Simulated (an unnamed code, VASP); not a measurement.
## Two plane-wave programs on ZnCd3O4

```
CELL_PARAMETERS angstrom
4.99873 0.00000 0.00000
0.00000 4.99873 0.00000
0.00000 0.00000 4.99873
ATOMIC_POSITIONS crystal
Zn 0.00000 0.00000 0.00000
Cd 0.00000 0.50000 0.50000
Cd 0.50000 0.00000 0.50000
Cd 0.50000 0.50000 0.00000
O 0.76782 0.76782 0.23218
O 0.76782 0.23218 0.76782
O 0.23218 0.76782 0.76782
O 0.23218 0.23218 0.23218
```

Alike in both runs: task single point; functional PBE; k mesh 4 × 4 × 4; occupations gaussian, width 0.1 eV; collinear spin.

```csv
,VASP,unnamed code
version,VASP 6.6.1,unnamed code
potentials or method,"VASP PAW PBE potentials, release 64 (Zn, Cd_sv_GW, O)","scalar-relativistic, plane waves, PAW"
plane-wave cutoff (eV),700,420
valence electrons in the cell,96,96
```

|  | VASP | unnamed code | unnamed code less VASP |
| --- | --- | --- | --- |
| gap on the k mesh at the Fermi level (eV) | none | none | - |
| pressure (GPa) | 0.1 | 0.0 | -0.08 |
| rms of the force components (eV/Å) | 0.019 | 0.003 | -0.0169 |
| net moment per atom (μB) | 0.00 | 0.00 | 0.000 |

Atom by atom the forces differ by 0.017 eV/Å (rms over components). A gap of «none» marks a metal or a gap that the smearing closes. The unnamed code's warnings: seeded moment not kept.

How long it took:

|  | VASP | unnamed code |
| --- | --- | --- |
| wall time | not given | 4.8 s |
| run on | 1 core | 4 threads |
| processor | Intel Xeon 6975P-C (Granite Rapids) | AMD EPYC 7R43 (Zen 3) |
| launch command | `mpirun -np 1 vasp_std > vasp.out` | `dft run input.yaml --threads 4 --pin off --max-ram 8192MiB --backend cpu --events-out ev --progress --plain --runs-dir out` |

Each time is that of a single run on a host shared with other jobs, which can slow it. A time includes anything else that the run computed. The unnamed code was a development build.
